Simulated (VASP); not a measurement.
# Cd2Cu2O (P-3m1) in VASP: further runs

Runs on Cd2Cu2O. Level: PBE. Tasks: single point.

Everything below comes from runs of VASP 6.6.1. Logs are shortened: lines on timing, memory, paths and dates and some standing lists are left out, and cuts for length are marked.

## 1. The cell of the first run

The structure is trigonal, space group P-3m1 (No. 164). Conventional cell: a = 3.174 Å, b = 3.174 Å, c = 8.704 Å, α = 90.00°, β = 90.00°, γ = 120.00°. Within 3.2 Å of Cd (site symmetry 3m) lie 3 O at 2.36 Å and 3 Cu at 2.73 Å and 6 Cd at 3.17 Å. Within 3.3 Å of Cu (site symmetry 3m) lie 9 Cu at 2.48 to 3.17 Å and 3 Cd at 2.73 Å. Within 3.2 Å of O (site symmetry -3m) lie 6 Cd at 2.36 Å and 6 O at 3.17 Å.

## 2. Single point, PBE

The input, INCAR:

```
SYSTEM = Cd2Cu2O
ALGO = Normal ; EDIFF = 1E-6
ENCUT = 520 ; GGA = PE
ISIF = 2 ; ISMEAR = 0
LASPH = .True. ; LCHARG = .False.
LREAL = .False. ; LWAVE = .False.
NBANDS = 34 ; NELM = 100
PREC = Accurate ; SIGMA = 0.1
```

The input, KPOINTS:

```
k-points
0
Gamma
  12 12 4
  0 0 0
```

The input, POSCAR:

```
Cd2Cu2O
1.0
    3.1742368803      0.0000000000      0.0000000000
   -1.5871184401      2.7489697760      0.0000000000
    0.0000000000      0.0000000000      8.7044887103
Cd Cu O
2 2 1
Direct
    0.3333333333      0.6666666667      0.1711617176
    0.6666666667      0.3333333333      0.8288382824
    0.6666666667      0.3333333333      0.4038809183
    0.3333333333      0.6666666667      0.5961190817
    0.0000000000      0.0000000000      0.0000000000
```

Potentials or basis: VASP PAW PBE potentials, release 64 (Cd, Cu, O).

Started as:

```bash
cat potpaw_PBE.64/Cd/POTCAR potpaw_PBE.64/Cu/POTCAR potpaw_PBE.64/O/POTCAR > POTCAR
mpirun -np 1 vasp_std > vasp.out
```

OUTCAR:

```text
SYSTEM = Cd2Cu2O
   EDIFF = 1E-6
   ENCUT = 520
   GGA = PE
   ISIF = 2
   ISMEAR = 0
   LASPH = .True.
   LREAL = .False.
   NELM = 100
   PREC = Accurate

 ion  position               nearest neighbor table
   1  0.333  0.667  0.171-   5 2.36   5 2.36   5 2.36   3 2.73   3 2.73   3 2.73   2 3.50   2 3.50
                             2 3.50
   2  0.667  0.333  0.829-   5 2.36   5 2.36   5 2.36   4 2.73   4 2.73   4 2.73   1 3.50   1 3.50
                             1 3.50
   3  0.667  0.333  0.404-   4 2.48   4 2.48   4 2.48   1 2.73   1 2.73   1 2.73
   4  0.333  0.667  0.596-   3 2.48   3 2.48   3 2.48   2 2.73   2 2.73   2 2.73
   5  0.000  0.000  0.000-   1 2.36   2 2.36   2 2.36   1 2.36   2 2.36   1 2.36

  LATTYP: Found a hexagonal cell.
 ALAT       =     3.1742368803
 C/A-ratio  =     2.7422303497

  Lattice vectors:

 A1 = (   3.1742368803,   0.0000000000,   0.0000000000)
 A2 = (  -1.5871184401,   2.7489697760,   0.0000000000)
 A3 = (   0.0000000000,   0.0000000000,   8.7044887103)

Analysis of symmetry for initial positions (statically):
=====================================================================
 Subroutine PRICEL returns:
 Original cell was already a primitive cell.

 Routine SETGRP: Setting up the symmetry group for a
 hexagonal supercell.

 Subroutine GETGRP returns: Found 12 space group operations
 (whereof 12 operations were pure point group operations)
 out of a pool of 24 trial point group operations.

The static configuration has the point symmetry D_3d.

Analysis of symmetry for dynamics (positions and initial velocities):
=====================================================================
 Subroutine PRICEL returns:
 Original cell was already a primitive cell.

 Routine SETGRP: Setting up the symmetry group for a
 hexagonal supercell.

 Subroutine GETGRP returns: Found 12 space group operations
 (whereof 12 operations were pure point group operations)
 out of a pool of 24 trial point group operations.

The dynamic configuration has the point symmetry D_3d.

 Subroutine INISYM returns: Found 12 space group operations
 (whereof 12 operations are pure point group operations),
 and found     1 'primitive' translations

----------------------------------------------------------------------------------------

                                     Primitive cell

  volume of cell :      75.9543

  direct lattice vectors                    reciprocal lattice vectors
     3.174236880  0.000000000  0.000000000     0.315036350  0.181886321  0.000000000
    -1.587118440  2.748969776  0.000000000     0.000000000  0.363772643  0.000000000
     0.000000000  0.000000000  8.704488710     0.000000000  0.000000000  0.114883255

  length of vectors
     3.174236880  3.174236880  8.704488710     0.363772643  0.363772643  0.114883255

  position of ions in fractional coordinates (direct lattice)
     0.333333333  0.666666667  0.171161718
     0.666666667  0.333333333  0.828838282
     0.666666667  0.333333333  0.403880918
     0.333333333  0.666666667  0.596119082
     0.000000000  0.000000000  0.000000000

  ion indices of the primitive-cell ions
   primitive index   ion index
                 1           1
                 2           2
                 3           3
                 4           4
                 5           5

----------------------------------------------------------------------------------------

 KPOINTS: k-points

Automatic generation of k-mesh.
 Grid dimensions read from file:
 generate k-points for:   12   12    4

 Generating k-lattice:

  Cartesian coordinates                     Fractional coordinates (reciprocal lattice)
     0.026253029  0.015157193  0.000000000     0.083333333  0.000000000  0.000000000
     0.000000000  0.030314387  0.000000000     0.000000000  0.083333333  0.000000000
     0.000000000  0.000000000  0.028720814     0.000000000  0.000000000  0.250000000

  Length of vectors
     0.030314387  0.030314387  0.028720814

  Shift w.r.t. Gamma in fractional coordinates (k-lattice)
     0.000000000  0.000000000  0.000000000

 Subroutine IBZKPT returns following result:
 ===========================================

 Found     69 irreducible k-points:

 Following reciprocal coordinates:
            Coordinates               Weight
  0.000000  0.000000  0.000000      1.000000
  0.083333 -0.000000  0.000000      6.000000
  0.166667  0.000000  0.000000      6.000000
  0.250000  0.000000  0.000000      6.000000
  0.333333 -0.000000  0.000000      6.000000
  0.416667 -0.000000  0.000000      6.000000
[... 16 lines left out ...]
  0.166667  0.000000  0.250000      6.000000
  0.000000  0.166667  0.250000      6.000000
 [... further k-points ...]
   k-points           NKPTS =     69   k-points in BZ     NKDIM =     69   number of bands    NBANDS=     34
   number of dos      NEDOS =    301   number of ions     NIONS =      5
   total plane-waves  NPLWV =  40320
   dimension x,y,z NGX =    24 NGY =   24 NGZ =   70
   dimension x,y,z NGXF=    48 NGYF=   48 NGZF=  140
   ions per type =               2   2   1
   NGX,Y,Z   is equivalent  to a cutoff of  12.57, 12.57, 13.37 a.u.
   NGXF,Y,Z  is equivalent  to a cutoff of  25.14, 25.14, 26.74 a.u.
 SYSTEM =  Cd2Cu2O
   PREC   = accura    normal or accurate (medium, high low for compatibility)
   ISTART =      0    job   : 0-new  1-cont  2-samecut
   ICHARG =      2    charge: 1-file 2-atom 10-const
   ISPIN  =      1    spin polarized calculation?
   LNONCOLLINEAR =      F non collinear calculations
   LSORBIT =      F    spin-orbit coupling
   LASPH  =      T    aspherical Exc in radial PAW
   ENCUT  =  520.0 eV  38.22 Ry    6.18 a.u.   5.90  5.90 16.18*2*pi/ulx,y,z
   NELM   =    100;   NELMIN=  2; NELMDL= -5     # of ELM steps
   EDIFF  = 0.1E-05   stopping-criterion for ELM
   LREAL  =      F    real-space projection
   EDIFFG = 0.1E-04   stopping-criterion for IOM
   NSW    =      0    number of steps for IOM
   IBRION =     -1    ionic relax: 0-MD 1-quasi-New 2-CG
   NFREE  =      0    steps in history (QN), initial steepest desc. (CG)
   ISIF   =      2    stress and relaxation
   ISYM   =      2    0-nonsym 1-usesym 2-fastsym
   POTIM  = 0.5000    time-step for ionic-motion
   TEBEG  =    0.0;   TEEND  =   0.0 temperature during run
   PSTRESS=    0.0 pullay stress
   NELECT =      52.0000    total number of electrons
   NUPDOWN=      -1.0000    fix difference up-down
   EMIN   =  10.00;   EMAX   =-10.00  energy-range for DOS
   EFERMI =   0.00;   METHOD = LEGACY
   ISMEAR =     0;   SIGMA  =   0.10  broadening in eV -4-tet -1-fermi 0-gaus
   EFERMI_NEDOS =   21; number of points for ismear=-14 and -15
   IALGO  =     38    algorithm
   IMIX   =      4    mixing-type and parameters
     AMIX     =   0.40;   BMIX     =  1.00
     AMIX_MAG =   1.60;   BMIX_MAG =  1.00
  volume/ion in A,a.u.               =      15.19       102.51
  Fermi-wavevector in a.u.,A,eV,Ry     =   1.442863  2.726616 28.325338  2.081854
  Thomas-Fermi vector in A             =   2.561335
   LORBIT       =      0    0 simple, 1 ext, 2 COOP (PROOUT), +10 PAW based schemes
   GGA     = PE    functional components
   LHFCALC =     F    Hartree Fock is set to
   AEXX    =    0.0000 exact exchange contribution
   IVDW    =     0    specifies the selected vdW correction
   LEPSILON=     F    determine dielectric tensor
   LRPA    =     F    only Hartree local field effects (RPA)
 non-spin polarized calculation
 Gauss-broadening in eV      SIGMA  =   0.10
  energy-cutoff  :      520.00
  volume of cell :       75.95
 maximum number of plane-waves:      2064
   NGX = 11   NGY = 11   NGZ = 33

 number of electron      51.9999980 magnetization

 Free energy of the ion-electron system (eV)
  ---------------------------------------------------
  ext. energy  EPLUGINS =         0.00000000
  ---------------------------------------------------
  free energy    TOTEN  =       -14.87965416 eV

  energy without entropy =      -14.87446207  energy(sigma->0) =      -14.87705812

 E-fermi :   3.8542     XC(G=0): -11.4951

 val. band max:        3.8453992800   @ k =   0.0833  -0.0000   0.5000
 cond. band min:       3.8698343304   @ k =   0.2500   0.2500   0.0000
 fundamental gap:      0.0244350504
 Fermi energy:         3.8542315793

 k-point     1 :       0.0000    0.0000    0.0000
  band No.  band energies     occupation
      1     -14.3818      2.00000
      2      -5.1422      2.00000
      3      -4.7791      2.00000
      4      -4.7615      2.00000
      5      -4.7615      2.00000
      6      -4.5804      2.00000
[... 26 lines left out ...]
     33      16.9233      0.00000
     34      17.8376      0.00000

 k-point     2 :       0.0833   -0.0000    0.0000
  band No.  band energies     occupation
      1     -14.3511      2.00000
      2      -5.0761      2.00000
      3      -4.7862      2.00000
      4      -4.7436      2.00000
      5      -4.7190      2.00000
      6      -4.6067      2.00000
[... 26 lines left out ...]
     33      16.3698      0.00000
     34      16.7571      0.00000

 k-point     3 :       0.1667    0.0000    0.0000
  band No.  band energies     occupation
      1     -14.2667      2.00000
      2      -4.9791      2.00000
      3      -4.7957      2.00000
      4      -4.7351      2.00000
      5      -4.6108      2.00000
      6      -4.5811      2.00000
[... 26 lines left out ...]
     33      14.8787      0.00000
     34      15.8641      0.00000
[... 704 lines left out ...]
 k-point    23 :       0.1667    0.0000    0.2500
  band No.  band energies     occupation
      1     -14.2667      2.00000
      2      -4.9766      2.00000
      3      -4.8001      2.00000
      4      -4.7374      2.00000
      5      -4.6105      2.00000
      6      -4.5775      2.00000
[... 26 lines left out ...]
     33      14.5837      0.00000
     34      15.1613      0.00000

 k-point    24 :       0.0000    0.1667    0.2500
  band No.  band energies     occupation
      1     -14.2667      2.00000
      2      -4.9766      2.00000
      3      -4.7848      2.00000
      4      -4.7331      2.00000
      5      -4.6111      2.00000
      6      -4.5815      2.00000
[... 26 lines left out ...]
     33      14.8869      0.00000
     34      15.5751      0.00000

 [... further k-points ...]

------------------------ aborting loop because EDIFF is reached ----------------------------------------

  FORCE on cell =-STRESS in cart. coord.  units (eV):
  Direction    XX          YY          ZZ          XY          YZ          ZX
  --------------------------------------------------------------------------------------
  -------------------------------------------------------------------------------------
  Total        0.4052334      0.4052334      0.4361402      0.0000000      0.0000000     -0.0000000
  in kB        8.5479758      8.5479758      9.1999216      0.0000000      0.0000000     -0.0000000
  external PRESSURE =       8.7652911 kB  Pullay stress =       0.0000000 kB

 VOLUME and BASIS-vectors are now :
 -----------------------------------------------------------------------------
  energy-cutoff  :      520.00
  volume of cell :       75.95
      direct lattice vectors                 reciprocal lattice vectors
     3.174236880  0.000000000  0.000000000     0.315036350  0.181886321  0.000000000
    -1.587118440  2.748969776  0.000000000     0.000000000  0.363772643  0.000000000
     0.000000000  0.000000000  8.704488710     0.000000000  0.000000000  0.114883255

 POSITION                                       TOTAL-FORCE (eV/Angst)
 -----------------------------------------------------------------------------------
     -0.00000      1.83265      1.48988        -0.000000     -0.000000      0.064572
      1.58712      0.91632      7.21461        -0.000000      0.000000     -0.064572
      1.58712      0.91632      3.51558        -0.000000      0.000000      0.012455
     -0.00000      1.83265      5.18891         0.000000     -0.000000     -0.012455
      0.00000      0.00000      0.00000        -0.000000      0.000000      0.000000
 -----------------------------------------------------------------------------------
    total drift:                                0.000000      0.000000      0.000000

  FREE ENERGIE OF THE ION-ELECTRON SYSTEM (eV)
  ---------------------------------------------------
  free  energy   TOTEN  =       -14.8796541639 eV

  energy  without entropy=      -14.8744620693  energy(sigma->0) =      -14.87705812
```

It took 63 s on 1 thread of Intel Xeon 6975P-C (Granite Rapids), shared host; peak memory 0.3 GiB.

Results:

```
Free energy            : -14.8797 eV
Pressure               : 0.9 GPa
Largest force          : 0.065 eV/Å
Band gap on the k mesh : zero (bands 26 and 27 overlap by 2.32 eV)
```

Forces on the atoms (eV/Å):
```
Cd   0.000  0.000  0.065
Cd   0.000  0.000 -0.065
Cu   0.000  0.000  0.012
Cu   0.000  0.000 -0.012
O    0.000  0.000  0.000
```

Levels at points of the mesh, in eV from the Fermi level:
| k point | band 23 | band 24 | band 25 | band 26 | band 27 | band 28 | band 29 | band 30 |
| --- | --- | --- | --- | --- | --- | --- | --- | --- |
| (0.00, 0.00, 0.00) | -1.74 | -1.74 | -1.54 | -1.54 | -1.54 | 3.24 | 5.22 | 11.97 |
| (0.50, 0.00, 0.00) | -1.88 | -1.58 | -1.22 | -0.39 | -0.09 | 2.06 | 3.27 | 4.02 |
| (0.00, 0.00, 0.50) | -1.62 | -1.62 | -1.61 | -1.61 | -0.21 | 1.38 | 7.83 | 8.85 |
| (0.50, 0.00, 0.50) | -1.79 | -1.53 | -0.88 | -0.55 | 0.43 | 1.15 | 2.89 | 5.08 |

With open d or f shells a metallic result of PBE can be an artefact of self-interaction; +U or a hybrid may open a gap.

## 3. Single point, PBE

The input, INCAR:

```
PREC = Accurate ; ENCUT = 520
EDIFF = 1E-6 ; ISMEAR = 0
SIGMA = 0.1 ; LREAL = False
LASPH = True ; NELM = 80
ALGO = Normal ; ISIF = 2
LWAVE = False ; LCHARG = False
GGA = PE ; NBANDS = 34
```

The input, KPOINTS:

```
Automatic mesh
0
Gamma
  12 12 4
```

POSCAR is that of step 2.

Potentials or basis: VASP PAW PBE potentials, release 64 (Cd, Cu, O).

Started as:

```bash
cat potpaw_PBE.64/Cd/POTCAR potpaw_PBE.64/Cu/POTCAR potpaw_PBE.64/O/POTCAR > POTCAR
mpirun -np 1 vasp_std > vasp.out
```

Run time: 62 s. Hardware: 1 thread of Intel Xeon 6975P-C (Granite Rapids), shared host; peak memory 0.3 GiB.

It converged, with:

```
Free energy            : -14.8797 eV
Pressure               : 0.9 GPa
Largest force          : 0.065 eV/Å
Band gap on the k mesh : zero (bands 26 and 27 overlap by 2.32 eV)
```

Forces on the atoms (eV/Å):
```
Cd   0.000  0.000  0.065
Cd   0.000  0.000 -0.065
Cu   0.000  0.000  0.012
Cu   0.000  0.000 -0.012
O    0.000  0.000  0.000
```

Levels at points of the mesh, in eV from the Fermi level:
```
           k point  band 23  band 24  band 25  band 26  band 27  band 28  band 29  band 30
(0.00, 0.00, 0.00)    -1.74    -1.74    -1.54    -1.54    -1.54     3.24     5.22    11.97
(0.50, 0.00, 0.00)    -1.88    -1.58    -1.22    -0.39    -0.09     2.06     3.27     4.02
(0.00, 0.00, 0.50)    -1.62    -1.62    -1.61    -1.61    -0.21     1.38     7.83     8.85
(0.50, 0.00, 0.50)    -1.79    -1.53    -0.88    -0.55     0.43     1.15     2.89     5.08
```

The gap in the log of VASP goes by the Fermi energy; the results here count the filled bands.